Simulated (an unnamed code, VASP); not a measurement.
**One calculation of Cd3HgTe4, two programs**

The input POSCAR:

```
Cd3HgTe4
1.0
   -3.3449326151      3.3449326151      6.6907108662
    3.3449326151     -3.3449326151      6.6907108662
    3.3449326151      3.3449326151     -6.6907108662
Cd Te Hg
3 4 1
Direct
    0.7500000000      0.2500000000      0.5000000000
    0.5000000000      0.5000000000      0.0000000000
    0.2500000000      0.7500000000      0.5000000000
    0.1252970005      0.6240322503      0.0000000000
    0.8747029995      0.8747029995      0.4987352498
    0.6240322503      0.1252970005      0.0000000000
    0.3759677497      0.3759677497      0.5012647502
    0.0000000000      0.0000000000      0.0000000000
```

Contents of INCAR.step1:

```
PREC = Accurate
ENCUT = 520
ISMEAR = 0
SIGMA = 0.01
LREAL = F
LASPH = T
NELM = 100
NBANDS = 46
GGA = PE
ALGO = Normal
EDIFF = 1E-4
LWAVE = T
LCHARG = F
```

File INCAR.step2:

```
PREC = Accurate
ENCUT = 520
EDIFF = 1E-6
ISMEAR = 0
SIGMA = 0.01
LREAL = F
LASPH = T
NELM = 100
ALGO = Normal
ISIF = 2
LWAVE = F
LCHARG = F
METAGGA = R2SCAN
LMIXTAU = T
NBANDS = 46
ISTART = 1
```

File KPOINTS:

```
regular mesh
0
Gamma
  4 4 4
```

Input for the unnamed code:

```yaml
crystal:
  lattice:
    - [-3.3449326151, 3.3449326151, 6.6907108662]
    - [3.3449326151, -3.3449326151, 6.6907108662]
    - [3.3449326151, 3.3449326151, -6.6907108662]
  atoms:
    - { symbol: Cd, position: [0.75, 0.25, 0.5] }
    - { symbol: Te, position: [0.1252970005, 0.6240322503, 0.0] }
    - { symbol: Cd, position: [0.5, 0.5, 0.0] }
    - { symbol: Te, position: [0.8747029995, 0.8747029995, 0.4987352498] }
    - { symbol: Cd, position: [0.25, 0.75, 0.5] }
    - { symbol: Te, position: [0.6240322503, 0.1252970005, 0.0] }
    - { symbol: Hg, position: [0.0, 0.0, 0.0] }
    - { symbol: Te, position: [0.3759677497, 0.3759677497, 0.5012647502] }
kpoints:
  mp_grid: { grid: [4, 4, 4] }
hamiltonian:
  xc: r2scan
scf:
  occupations: { method: fixed }
  n_extra_bands: 6
output:
  forces: true
  stress: true
  eigenvalues: true
```

Alike in both runs: task single point; functional r2SCAN; k mesh 4 × 4 × 4; no spin polarisation.

|  | VASP | unnamed code |
| --- | --- | --- |
| version | VASP 6.6.1 | unnamed code |
| potentials or method | VASP PAW PBE potentials, release 64 (Cd, Te, Hg) | plane waves, PAW |
| plane-wave cutoff (eV) | 520 | 500 |
| occupations | gaussian, width 0.01 eV | fixed |
| valence electrons in the cell | 72 | 144 |

```tsv
	VASP	unnamed code	unnamed code less VASP
gap on the k mesh at the Fermi level (eV)	0.54	0.55	+0.011
pressure (GPa)	-2.0	-2.0	-0.07
```

VASP's potentials were made for PBE, not for r2SCAN. VASP's potentials hold 72 valence electrons a cell and the unnamed code's 144, so a difference there can come from the potentials and not from the codes.

Neither program's run includes spin-orbit coupling.

How long it took:

- unnamed code: 34 s of wall time on 2 threads of an Arm Neoverse V1, started by `dft run input.yaml --threads 2 --pin off --max-ram 3686MiB --backend cpu --events-out ev --progress --plain --runs-dir out`.

Each time is that of a single run on a shared host, so it is rough. A time includes anything else that the run computed. The unnamed code was a development build.
